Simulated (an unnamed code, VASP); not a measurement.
## Zr3Si: VASP beside the unnamed code

```
Zr Si
1.0
     4.28548    0.00000    0.00000
     0.00000    4.28548    0.00000
     0.00000    0.00000    4.28548
Zr Si
3 1
Direct
  0.00000 0.50000 0.50000
  0.50000 0.50000 0.00000
  0.50000 0.00000 0.50000
  0.00000 0.00000 0.00000
```

Alike in both runs: task single point; functional PBEsol; k mesh 8 × 8 × 8; occupations gaussian, width 0.05 eV; no spin polarisation.

|  | VASP | unnamed code |
| --- | --- | --- |
| version | VASP 6.6.1 | unnamed code |
| potentials or method | VASP PAW PBE potentials, release 64 (Zr_sv, Si) | scalar-relativistic, plane waves, PAW |
| plane-wave cutoff (eV) | 520 | 420 |
| valence electrons in the cell | 40 | 40 |

```tsv
	VASP	unnamed code	unnamed code less VASP
pressure (GPa)	-2.2	-2.3	-0.11
```

VASP's potentials were made for PBE, not for PBEsol.
